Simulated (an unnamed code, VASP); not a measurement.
## Two plane-wave programs on TiO2

```
CELL_PARAMETERS angstrom
3.79922 0.00000 0.00000
0.00000 3.79922 0.00000
0.00000 0.00000 25.54076
ATOMIC_POSITIONS crystal
O 0.50000 0.00000 0.29314
O 0.00000 0.50000 0.32742
O 0.50000 0.50000 0.38835
O 0.00000 0.00000 0.42166
O 0.00000 0.50000 0.48337
O 0.50000 0.00000 0.51663
O 0.00000 0.00000 0.57834
O 0.50000 0.50000 0.61165
O 0.50000 0.00000 0.67258
O 0.00000 0.50000 0.70686
Ti 0.50000 0.50000 0.31261
Ti 0.00000 0.50000 0.40475
Ti 0.00000 0.00000 0.50000
Ti 0.50000 0.00000 0.59525
Ti 0.50000 0.50000 0.68739
```

Alike in both runs: functional PBE; k mesh 7 × 7 × 1; occupations gaussian, width 0.05 eV; no spin polarisation.

The unnamed code relaxed the structure, and its values are those at the end. VASP's run is a single point on that final structure, the one shown.

|  | VASP | unnamed code |
| --- | --- | --- |
| version | VASP 6.6.1 | unnamed code |
| potentials or method | VASP PAW PBE potentials, release 64 (O, Ti_sv) | scalar-relativistic, plane waves, PAW |
| plane-wave cutoff (eV) | 520 | 420 |
| valence electrons in the cell | 120 | 120 |

```tsv
	VASP	unnamed code	unnamed code less VASP
gap on the k mesh at the Fermi level (eV)	1.43	1.45	+0.023
least direct gap on the mesh (eV)	1.77	1.79	+0.020
rms of the force components (eV/Å)	0.020	0.002	-0.0170
```

The functional is the same, so the differences come from potentials, cutoffs and numerics. The unnamed code's warnings: xc potential rough in thin density.

Time and hardware:

|  | unnamed code | VASP |
| --- | --- | --- |
| wall time | 175 s | not given |
| run on | 2 threads | 1 core |
| processor | Intel Xeon at 2.5 GHz (Skylake/Cascade Lake) | virtual AMD Turin |
| launch command | `dft run input.yaml --threads 2 --pin off --max-ram 5120MiB --backend cpu --events-out ev --progress --plain --runs-dir out` | `mpirun -np 1 vasp_std > vasp.out` |

Each run was timed once on a host shared with other jobs, which can slow it. The unnamed code's time covers its whole relaxation, of 4 steps. The unnamed code was a development build. These times show the scale of the cost.
